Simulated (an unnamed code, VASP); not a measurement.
# Rb3W: VASP beside the unnamed code

Contents of INCAR:

```
SYSTEM = Rb3W
PREC = Accurate ; ENCUT = 520
EDIFF = 1E-6 ; ISMEAR = 0
SIGMA = 0.1 ; LREAL = .FALSE.
LASPH = .TRUE. ; NELM = 60
ALGO = Normal ; ISIF = 2
LWAVE = .FALSE. ; LCHARG = .FALSE.
GGA = PE ; NBANDS = 28
```

KPOINTS

```
Automatic mesh
0
G
  4 4 4
  0 0 0
```

Contents of POSCAR:

```
Rb3W
1.0
    5.1423818350      0.0000000000      0.0000000000
    0.0000000000      5.1423818350      0.0000000000
    0.0000000000      0.0000000000      5.1423818350
Rb W
3 1
Direct
    0.0000000000      0.5000000000      0.5000000000
    0.5000000000      0.0000000000      0.5000000000
    0.5000000000      0.5000000000      0.0000000000
    0.0000000000      0.0000000000      0.0000000000
```

Input for the unnamed code:

```yaml
crystal:
  lattice:
    - [5.142381835, 0.0, 0.0]
    - [0.0, 5.142381835, 0.0]
    - [0.0, 0.0, 5.142381835]
  atoms:
    - { symbol: Rb, position: [0.0, 0.5, 0.5] }
    - { symbol: Rb, position: [0.5, 0.0, 0.5] }
    - { symbol: Rb, position: [0.5, 0.5, 0.0] }
    - { symbol: W, position: [0.0, 0.0, 0.0] }
basis:
  ecutwfc: 420
kpoints:
  mp_grid: { grid: [4, 4, 4] }
hamiltonian:
  xc: pbe
scf:
  occupations: { method: gaussian, width: 0.1 }
  lower_state_search: "off"
output:
  forces: true
  stress: true
  eigenvalues: true
```

Alike in both runs: task single point; functional PBE; k mesh 4 × 4 × 4; occupations gaussian, width 0.1 eV; no spin polarisation.

```csv
,VASP,unnamed code
version,VASP 6.6.1,unnamed code
potentials or method,"VASP PAW PBE potentials, release 64 (Rb_sv, W_sv)","scalar-relativistic, plane waves, PAW"
plane-wave cutoff (eV),520,420
valence electrons in the cell,41,41
```

VASP gave:

| Quantity | Value |
| --- | --- |
| gap on the k mesh at the Fermi level (eV) | none |
| pressure (GPa) | 4.1 |

Question: Which values does the unnamed code return?

Answer: gap on the k mesh at the Fermi level (eV): none; pressure (GPa): 4.0.

A gap of «none» marks a metal or a gap that the smearing closes.

Spin-orbit coupling is off throughout.

Run times:

|  | VASP | unnamed code |
| --- | --- | --- |
| wall time | not given | 1.8 s |
| run on | 1 core | 1 thread |
| processor | Intel Xeon Platinum 8488C (Sapphire Rapids) | Arm Neoverse V2 |
| launch command | `mpirun -np 1 vasp_std > vasp.out` | `dft run input.yaml --threads 1 --pin off --max-ram 2560MiB --backend cpu --events-out ev --progress --plain --runs-dir out` |

Each time is that of a single run on a shared host, so it is rough. A run may also have computed things that aren't shown. The unnamed code was a development build. These times show the scale of the cost.
